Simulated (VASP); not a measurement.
# Mn (P6/mmm) in VASP: notebook

Runs on Mn. Level: PBEsol. Tasks: single point.

Everything below comes from runs of VASP 6.6.1. Logs are shortened: lines on timing, memory, paths and dates and some standing lists are left out, and cuts for length are marked.

**1. The cell of the first run**

The structure is hexagonal, space group P6/mmm (No. 191). Conventional cell: a = 3.957 Å, b = 3.957 Å, c = 2.484 Å, α = 90.00°, β = 90.00°, γ = 120.00°. Within 3.3 Å of Mn (site symmetry 6/mmm) lie 14 Mn at 2.48 to 2.60 Å. Within 3.0 Å of Mn (site symmetry -6m2) lie 11 Mn at 2.28 to 2.60 Å.

This isn't the form of Mn at room conditions, which is a 58-atom cubic cell.

**2. Single point, PBEsol (11.23 Å³/atom)**

INCAR

```
PREC = Accurate
ENCUT = 520
EDIFF = 1E-7
ISMEAR = -1
SIGMA = 0.1
LREAL = False
LASPH = True
NELM = 100
ALGO = Normal
ISIF = 2
LWAVE = False
LCHARG = False
GGA = PS
NBANDS = 26
```

KPOINTS

```
Automatic mesh
0
Gamma
  11 11 15
```

POSCAR

```
Mn
1.0
    3.9572739643      0.0000000000      0.0000000000
   -1.9786369821      3.4270997829      0.0000000000
    0.0000000000      0.0000000000      2.4839063394
Mn
3
Direct
    0.0000000000      1.0000000000      0.0000000000
    0.3333333333      0.6666666667      0.5000000000
    0.6666666667      0.3333333333      0.5000000000
```

Potentials or basis: VASP PAW PBE potentials, release 64 (Mn_pv).

Launch:

```console
> cat potpaw_PBE.64/Mn_pv/POTCAR > POTCAR
> mpirun -np 1 vasp_std > vasp.out
```

OUTCAR:

```text
PREC = Accurate
   ENCUT = 520
   EDIFF = 1E-7
   ISMEAR = -1
   LREAL = False
   LASPH = True
   NELM = 100
   ISIF = 2
   GGA = PS

 ion  position               nearest neighbor table
   1  0.000  0.000  0.000-   2 2.60   3 2.60   2 2.60   3 2.60   3 2.60   3 2.60   2 2.60   2 2.60
                             3 2.60   3 2.60   2 2.60   2 2.60
   2  0.333  0.667  0.500-   3 2.28   3 2.28   3 2.28   1 2.60   1 2.60   1 2.60   1 2.60   1 2.60
                             1 2.60
   3  0.667  0.333  0.500-   2 2.28   2 2.28   2 2.28   1 2.60   1 2.60   1 2.60   1 2.60   1 2.60
                             1 2.60

  LATTYP: Found a hexagonal cell.
 ALAT       =     3.9572739643
 C/A-ratio  =     0.6276811668

  Lattice vectors:

 A1 = (   3.9572739643,   0.0000000000,   0.0000000000)
 A2 = (  -1.9786369821,   3.4270997829,   0.0000000000)
 A3 = (   0.0000000000,   0.0000000000,   2.4839063394)

Analysis of symmetry for initial positions (statically):
=====================================================================
 Subroutine PRICEL returns:
 Original cell was already a primitive cell.

 Routine SETGRP: Setting up the symmetry group for a
 hexagonal supercell.

 Subroutine GETGRP returns: Found 24 space group operations
 (whereof 24 operations were pure point group operations)
 out of a pool of 24 trial point group operations.

The static configuration has the point symmetry D_6h.

Analysis of symmetry for dynamics (positions and initial velocities):
=====================================================================
 Subroutine PRICEL returns:
 Original cell was already a primitive cell.

 Routine SETGRP: Setting up the symmetry group for a
 hexagonal supercell.

 Subroutine GETGRP returns: Found 24 space group operations
 (whereof 24 operations were pure point group operations)
 out of a pool of 24 trial point group operations.

The dynamic configuration has the point symmetry D_6h.

 Subroutine INISYM returns: Found 24 space group operations
 (whereof 24 operations are pure point group operations),
 and found     1 'primitive' translations

----------------------------------------------------------------------------------------

                                     Primitive cell

  volume of cell :      33.6867

  direct lattice vectors                    reciprocal lattice vectors
     3.957273964  0.000000000  0.000000000     0.252699209  0.145895956  0.000000000
    -1.978636982  3.427099783  0.000000000     0.000000000  0.291791913  0.000000000
     0.000000000  0.000000000  2.483906339     0.000000000  0.000000000  0.402591669

  length of vectors
     3.957273964  3.957273964  2.483906339     0.291791913  0.291791913  0.402591669

  position of ions in fractional coordinates (direct lattice)
     0.000000000  0.000000000  0.000000000
     0.333333333  0.666666667  0.500000000
     0.666666667  0.333333333  0.500000000

  ion indices of the primitive-cell ions
   primitive index   ion index
                 1           1
                 2           2
                 3           3

----------------------------------------------------------------------------------------

 KPOINTS: Automatic mesh

Automatic generation of k-mesh.
 Grid dimensions read from file:
 generate k-points for:   11   11   15

 Generating k-lattice:

  Cartesian coordinates                     Fractional coordinates (reciprocal lattice)
     0.022972655  0.013263269  0.000000000     0.090909091  0.000000000  0.000000000
     0.000000000  0.026526538  0.000000000     0.000000000  0.090909091  0.000000000
     0.000000000  0.000000000  0.026839445     0.000000000  0.000000000  0.066666667

  Length of vectors
     0.026526538  0.026526538  0.026839445

  Shift w.r.t. Gamma in fractional coordinates (k-lattice)
     0.000000000  0.000000000  0.000000000

 Subroutine IBZKPT returns following result:
 ===========================================

 Found    128 irreducible k-points:

 Following reciprocal coordinates:
            Coordinates               Weight
  0.000000  0.000000  0.000000      1.000000
  0.090909 -0.000000  0.000000      6.000000
  0.181818 -0.000000  0.000000      6.000000
  0.272727 -0.000000  0.000000      6.000000
  0.363636 -0.000000  0.000000      6.000000
  0.454545  0.000000  0.000000      6.000000
[... 16 lines left out ...]
  0.090909  0.090909  0.066667     12.000000
  0.181818  0.090909  0.066667     24.000000
 [... further k-points ...]
   k-points           NKPTS =    128   k-points in BZ     NKDIM =    128   number of bands    NBANDS=     26
   number of dos      NEDOS =    301   number of ions     NIONS =      3
   total plane-waves  NPLWV =  16200
   dimension x,y,z NGX =    30 NGY =   30 NGZ =   18
   dimension x,y,z NGXF=    60 NGYF=   60 NGZF=   36
   ions per type =               3
   NGX,Y,Z   is equivalent  to a cutoff of  12.60, 12.60, 12.05 a.u.
   NGXF,Y,Z  is equivalent  to a cutoff of  25.21, 25.21, 24.09 a.u.
 SYSTEM =  unknown system
   PREC   = accura    normal or accurate (medium, high low for compatibility)
   ISTART =      0    job   : 0-new  1-cont  2-samecut
   ICHARG =      2    charge: 1-file 2-atom 10-const
   ISPIN  =      1    spin polarized calculation?
   LNONCOLLINEAR =      F non collinear calculations
   LSORBIT =      F    spin-orbit coupling
   LASPH  =      T    aspherical Exc in radial PAW
   ENCUT  =  520.0 eV  38.22 Ry    6.18 a.u.   7.36  7.36  4.62*2*pi/ulx,y,z
   NELM   =    100;   NELMIN=  2; NELMDL= -5     # of ELM steps
   EDIFF  = 0.1E-06   stopping-criterion for ELM
   LREAL  =      F    real-space projection
   EDIFFG = 0.1E-05   stopping-criterion for IOM
   NSW    =      0    number of steps for IOM
   IBRION =     -1    ionic relax: 0-MD 1-quasi-New 2-CG
   NFREE  =      0    steps in history (QN), initial steepest desc. (CG)
   ISIF   =      2    stress and relaxation
   ISYM   =      2    0-nonsym 1-usesym 2-fastsym
   POTIM  = 0.5000    time-step for ionic-motion
   TEBEG  =    0.0;   TEEND  =   0.0 temperature during run
   PSTRESS=    0.0 pullay stress
   NELECT =      39.0000    total number of electrons
   NUPDOWN=      -1.0000    fix difference up-down
   EMIN   =  10.00;   EMAX   =-10.00  energy-range for DOS
   EFERMI =   0.00;   METHOD = LEGACY
   ISMEAR =    -1;   SIGMA  =   0.10  broadening in eV -4-tet -1-fermi 0-gaus
   EFERMI_NEDOS =   21; number of points for ismear=-14 and -15
   IALGO  =     38    algorithm
   IMIX   =      4    mixing-type and parameters
     AMIX     =   0.40;   BMIX     =  1.00
     AMIX_MAG =   1.60;   BMIX_MAG =  1.00
  volume/ion in A,a.u.               =      11.23        75.78
  Fermi-wavevector in a.u.,A,eV,Ry     =   1.719004  3.248447 40.204894  2.954976
  Thomas-Fermi vector in A             =   2.795712
   LORBIT       =      0    0 simple, 1 ext, 2 COOP (PROOUT), +10 PAW based schemes
   GGA     = PS    functional components
   LHFCALC =     F    Hartree Fock is set to
   AEXX    =    0.0000 exact exchange contribution
   IVDW    =     0    specifies the selected vdW correction
   LEPSILON=     F    determine dielectric tensor
   LRPA    =     F    only Hartree local field effects (RPA)
 non-spin polarized calculation
  energy-cutoff  :      520.00
  volume of cell :       33.69
 maximum number of plane-waves:       945
 NGX is ok and might be reduce to    30
   NGX = 15   NGY = 15   NGZ =  9

 number of electron      38.9999922 magnetization

 Free energy of the ion-electron system (eV)
  ---------------------------------------------------
  ext. energy  EPLUGINS =         0.00000000
  ---------------------------------------------------
  free energy    TOTEN  =       -28.87556234 eV

  energy without entropy =      -28.75650716  energy(sigma->0) =      -28.81603475

 E-fermi :   9.6691     XC(G=0): -13.9077

 val. band max:        9.6673922239   @ k =   0.0000   0.0000   0.0667
 cond. band min:       9.6696185400   @ k =   0.0000   0.0000   0.0000
 fundamental gap:      0.0022263161
 Fermi energy:         9.6691162607

 k-point     1 :       0.0000    0.0000    0.0000
  band No.  band energies     occupation
      1     -38.3743      2.00000
      2     -38.3743      2.00000
      3     -38.0813      2.00000
      4     -38.0813      2.00000
      5     -37.9907      2.00000
      6     -37.8279      2.00000
[... 18 lines left out ...]
     25      11.4859      0.00000
     26      18.0545      0.00000

 k-point     2 :       0.0909   -0.0000    0.0000
  band No.  band energies     occupation
      1     -38.3887      2.00000
      2     -38.3764      2.00000
      3     -38.0636      2.00000
      4     -38.0601      2.00000
      5     -37.9867      2.00000
      6     -37.8301      2.00000
[... 18 lines left out ...]
     25      11.4715      0.00000
     26      16.4246      0.00000

 k-point     3 :       0.1818   -0.0000    0.0000
  band No.  band energies     occupation
      1     -38.4217      2.00000
      2     -38.3732      2.00000
      3     -38.0209      2.00000
      4     -38.0085      2.00000
      5     -37.9751      2.00000
      6     -37.8366      2.00000
[... 18 lines left out ...]
     25      11.4274      0.00000
     26      14.8054      0.00000

 k-point     4 :       0.2727   -0.0000    0.0000
  band No.  band energies     occupation
      1     -38.4571      2.00000
      2     -38.3511      2.00000
      3     -37.9697      2.00000
      4     -37.9573      2.00000
      5     -37.9492      2.00000
      6     -37.8633      2.00000
[... 18 lines left out ...]
     25      11.3518      0.00000
     26      13.4054      0.00000
[... 496 lines left out ...]
      1     -38.4949      2.00000
      2     -38.2536      2.00000
      3     -38.0470      2.00000
      4     -37.9334      2.00000
      5     -37.8950      2.00000
      6     -37.8904      2.00000
[... 18 lines left out ...]
     25      11.4731      0.00000
     26      11.6281      0.00000

 k-point    23 :       0.0909    0.0909    0.0667
  band No.  band energies     occupation
      1     -38.4065      2.00000
      2     -38.3749      2.00000
      3     -38.0286      2.00000
      4     -38.0279      2.00000
      5     -37.9893      2.00000
      6     -37.8506      2.00000
[... 18 lines left out ...]
     25      11.4130      0.00000
     26      15.5157      0.00000

 k-point    24 :       0.1818    0.0909    0.0667
  band No.  band energies     occupation
      1     -38.4351      2.00000
      2     -38.3652      2.00000
      3     -37.9959      2.00000
      4     -37.9806      2.00000
      5     -37.9567      2.00000
      6     -37.8595      2.00000
[... 18 lines left out ...]
     25      11.3617      0.00000
     26      14.0809      0.00000

 [... further k-points ...]

------------------------ aborting loop because EDIFF is reached ----------------------------------------

  FORCE on cell =-STRESS in cart. coord.  units (eV):
  Direction    XX          YY          ZZ          XY          YZ          ZX
  --------------------------------------------------------------------------------------
  -------------------------------------------------------------------------------------
  Total       -4.2226541     -4.2226541     -3.9092322     -0.0000000     -0.0000000      0.0000000
  in kB     -200.8343568   -200.8343568   -185.9276433     -0.0000000     -0.0000000      0.0000000
  external PRESSURE =    -195.8654523 kB  Pullay stress =       0.0000000 kB

 VOLUME and BASIS-vectors are now :
 -----------------------------------------------------------------------------
  energy-cutoff  :      520.00
  volume of cell :       33.69
      direct lattice vectors                 reciprocal lattice vectors
     3.957273964  0.000000000  0.000000000     0.252699209  0.145895956  0.000000000
    -1.978636982  3.427099783  0.000000000     0.000000000  0.291791913  0.000000000
     0.000000000  0.000000000  2.483906339     0.000000000  0.000000000  0.402591669

 POSITION                                       TOTAL-FORCE (eV/Angst)
 -----------------------------------------------------------------------------------
      0.00000      0.00000      0.00000        -0.000000      0.000000      0.000000
     -0.00000      2.28473      1.24195        -0.000000      0.000000     -0.000000
      1.97864      1.14237      1.24195         0.000000     -0.000000      0.000000
 -----------------------------------------------------------------------------------
    total drift:                               -0.000000      0.000000      0.000000

  FREE ENERGIE OF THE ION-ELECTRON SYSTEM (eV)
  ---------------------------------------------------
  free  energy   TOTEN  =       -28.8755623412 eV

  energy  without entropy=      -28.7565071607  energy(sigma->0) =      -28.81603475
```

It took 3.1 min on 1 thread of Intel Xeon 8259CL, shared host; peak memory 0.2 GiB.

Results:

```
Free energy            : -28.8756 eV
Pressure               : -19.6 GPa
Band gap on the k mesh : zero (an odd number of electrons rules out a gap without spin polarisation)
```

Stress tensor (GPa, compression positive):
```
-20.08   0.00   0.00
  0.00 -20.08   0.00
  0.00   0.00 -18.59
```

Caveat: the cell stands under tension; the PAW data sets were made with another functional, which shifts forces and pressure a little; the run has no spin polarisation.

**3. Single point, PBEsol (11.64 Å³/atom)**

This run uses another cell than the first one, of 11.64 Å³/atom.

INCAR

```
SYSTEM = Mn
PREC = Accurate ; ENCUT = 520
EDIFF = 1E-6 ; ISMEAR = -1
SIGMA = 0.1 ; LREAL = .False.
LASPH = .True. ; NELM = 100
ALGO = Normal ; ISIF = 2
LWAVE = .False. ; LCHARG = .False.
GGA = PS ; NBANDS = 26
```

KPOINTS

```
Automatic mesh
0
Gamma
  11 11 15
  0 0 0
```

POSCAR

```
Mn
1.0
    4.0055381596      0.0000000000      0.0000000000
   -2.0027690798      3.4688978020      0.0000000000
    0.0000000000      0.0000000000      2.5142008658
Mn
3
Direct
    0.0000000000      1.0000000000      0.0000000000
    0.3333333333      0.6666666667      0.5000000000
    0.6666666667      0.3333333333      0.5000000000
```

Potentials or basis: VASP PAW PBE potentials, release 64 (Mn_pv).

Launch:

```console
> cat potpaw_PBE.64/Mn_pv/POTCAR > POTCAR
> mpirun -np 1 vasp_std > vasp.out
```

Run time: 3 min. Hardware: 1 thread of Intel Xeon 8259CL, shared host; peak memory 0.21 GiB.

It converged, with:

| Quantity | Value |
| --- | --- |
| Free energy | -28.6953 eV |
| Pressure | -26.6 GPa |
| Band gap on the k mesh | zero (an odd number of electrons rules out a gap without spin polarisation) |

Stress tensor (GPa, compression positive):
```
-27.24   0.00   0.00
  0.00 -27.24   0.00
  0.00   0.00 -25.21
```

Levels at points of the mesh, in eV from the Fermi level:
| k point | band 16 | band 17 | band 18 | band 19 | band 20 | band 21 | band 22 | band 23 |
| --- | --- | --- | --- | --- | --- | --- | --- | --- |
| (0.00, 0.00, 0.00) | -1.56 | -1.01 | -0.48 | -0.48 | -0.09 | -0.09 | 0.00 | 0.00 |

Caveat: the cell stands under tension; the PAW data sets were made with another functional, which shifts forces and pressure a little; the run has no spin polarisation. Spin polarisation is off, so any magnetic state and its effect on volume and gap are missing.

**4. Single point, PBEsol**

This run uses another cell than the first one, of 10.40 Å³/atom.

INCAR

```
PREC = Accurate ; ENCUT = 520
EDIFF = 1E-6 ; ISMEAR = -1
SIGMA = 0.1 ; LREAL = False
LASPH = True ; NELM = 80
ALGO = Normal ; ISIF = 2
LWAVE = False ; LCHARG = False
GGA = PS ; NBANDS = 26
```

KPOINTS

```
Automatic mesh
0
Gamma
  12 12 17
```

POSCAR

```
Mn
1.0
    3.8570464222      0.0000000000      0.0000000000
   -1.9285232111      3.3403001852      0.0000000000
    0.0000000000      0.0000000000      2.4209953988
Mn
3
Direct
    0.0000000000      1.0000000000      0.0000000000
    0.3333333333      0.6666666667      0.5000000000
    0.6666666667      0.3333333333      0.5000000000
```

Launch:

```console
> cat potpaw_PBE.64/Mn_pv/POTCAR > POTCAR
> mpirun -np 1 vasp_std > vasp.out
```

Wall time 3.3 min (1 thread of Intel Xeon 8259CL, shared host); peak memory 0.22 GiB.

Results (log left out):

```yaml
Free_energy: -29.0369 eV
Pressure: 0.1 GPa
Band_gap_on_the_k_mesh: zero (an odd number of electrons rules out a gap without spin polarisation)
```

Levels at points of the mesh, in eV from the Fermi level:
```tsv
k point	band 18	band 19	band 20	band 21	band 22	band 23
(0.00, 0.00, 0.00)	-0.58	-0.58	-0.12	-0.12	-0.01	-0.01
(0.50, 0.00, 0.00)	-1.02	0.05	0.14	1.25	1.30	1.46
```

Caveat: the PAW data sets were made with another functional, which shifts forces and pressure a little; the run has no spin polarisation. Spin polarisation is off, so any magnetic state and its effect on volume and gap are missing.

**5. Summary**

| cell | k mesh | gap on the mesh (eV) | pressure (GPa) |
| --- | --- | --- | --- |
| a = 3.957, b = 3.957, c = 2.484 Å, angles 90.0, 90.0, 120.0°, 3 atoms | 11 × 11 × 15 | none | -19.6 |
| a = 4.006, b = 4.006, c = 2.514 Å, angles 90.0, 90.0, 120.0°, 3 atoms | 11 × 11 × 15 | none | -26.6 |
| a = 3.857, b = 3.857, c = 2.421 Å, angles 90.0, 90.0, 120.0°, 3 atoms | 12 × 12 × 17 | none | 0.1 |

Alike in all rows: task single point; level PBEsol; potentials or basis VASP PAW PBE potentials, release 64 (Mn_pv); no spin polarisation; cutoff (eV) 520; smearing fermi-dirac 0.1 eV.

Caveats: the PAW data sets were made with another functional, which shifts forces and pressure a little; the run has no spin polarisation; the cell stands under tension (at least some runs).

Total energies depend on the potentials used, so only differences within one code and one set of settings carry meaning.
